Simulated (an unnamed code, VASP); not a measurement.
## Two plane-wave programs on RbTe2P3

The input INCAR:

```
SYSTEM = RbTe2P3
PREC = Accurate
ENCUT = 520
EDIFF = 1E-6
ISMEAR = 0
SIGMA = 0.1
LREAL = .FALSE.
LASPH = .TRUE.
NELM = 100
ALGO = Normal
ISIF = 2
LWAVE = .FALSE.
LCHARG = .FALSE.
GGA = PE
NBANDS = 27
```

Contents of KPOINTS:

```
Automatic mesh
0
G
  3 3 3
  0 0 0
```

The input POSCAR:

```
RbTe2P3
1.0
    3.1896177800      1.8415266800      5.0670923300
   -3.1896177800      1.8415266800      5.0670923300
    0.0000000000     -3.6830533600      5.0670923300
Rb Te P
1 2 3
Direct
    0.0000000000      0.0000000000      0.0000000000
    0.6265190200      0.6265190200      0.6265190200
    0.3734809800      0.3734809800      0.3734809800
    0.0000000000      0.5000000000      0.0000000000
    0.5000000000      0.0000000000      0.0000000000
    0.0000000000      0.0000000000      0.5000000000
```

Input for the unnamed code:

```yaml
crystal:
  lattice:
    - [3.18961778, 1.84152668, 5.06709233]
    - [-3.18961778, 1.84152668, 5.06709233]
    - [0.0, -3.68305336, 5.06709233]
  atoms:
    - { symbol: Rb, position: [0.0, 0.0, 0.0] }
    - { symbol: Te, position: [0.62651902, 0.62651902, 0.62651902] }
    - { symbol: Te, position: [0.37348098, 0.37348098, 0.37348098] }
    - { symbol: P, position: [0.0, 0.5, 0.0] }
    - { symbol: P, position: [0.5, 0.0, 0.0] }
    - { symbol: P, position: [0.0, 0.0, 0.5] }
basis:
  ecutwfc: 420
kpoints:
  mp_grid: { grid: [3, 3, 3] }
hamiltonian:
  xc: pbe
scf:
  occupations: { method: gaussian, width: 0.1 }
  lower_state_search: "off"
output:
  forces: true
  stress: true
  eigenvalues: true
```

Change from the starting cell: species swapped into the Dy2Al3Co type (R-3m, No. 166).

Alike in both runs: task single point; functional PBE; k mesh 3 × 3 × 3; occupations gaussian, width 0.1 eV; no spin polarisation.

|  | VASP | unnamed code |
| --- | --- | --- |
| version | VASP 6.6.1 | unnamed code |
| potentials or method | VASP PAW PBE potentials, release 64 (Rb_sv, Te, P) | scalar-relativistic, plane waves, PAW |
| plane-wave cutoff (eV) | 520 | 420 |
| valence electrons in the cell | 36 | 56 |

```csv
,VASP,unnamed code,unnamed code less VASP
gap on the k mesh at the Fermi level (eV),none,none,-
pressure (GPa),-6.0,-6.0,-0.02
"traceless stress, the component that is largest in VASP (GPa)",3.08,3.06,-0.017
rms of the force components (eV/Å),0.047,0.047,0.0000
```

Atom by atom the forces differ by 0.000 eV/Å (rms over components). A gap of «none» marks a metal or a gap that the smearing closes. VASP's potentials hold 36 valence electrons a cell and the unnamed code's 56, so a difference there can come from the potentials and not from the codes.

The k mesh is coarse, so the values compare programs but aren't converged. Spin-orbit coupling is off throughout.

Cost of the runs:

|  | unnamed code | VASP |
| --- | --- | --- |
| wall time | 1.6 s | not given |
| run on | 1 thread | 1 core |
| processor | Intel Xeon 6975P-C (Granite Rapids) | Intel Xeon 6975P-C (Granite Rapids) |
| launch command | `dft run input.yaml --threads 1 --pin off --max-ram 2048MiB --backend cpu --events-out ev --progress --plain --runs-dir out` | `mpirun -np 1 vasp_std > vasp.out` |

Each time is that of a single run on a host shared with other jobs, which can slow it. A time includes anything else that the run computed. The unnamed code was a development build.
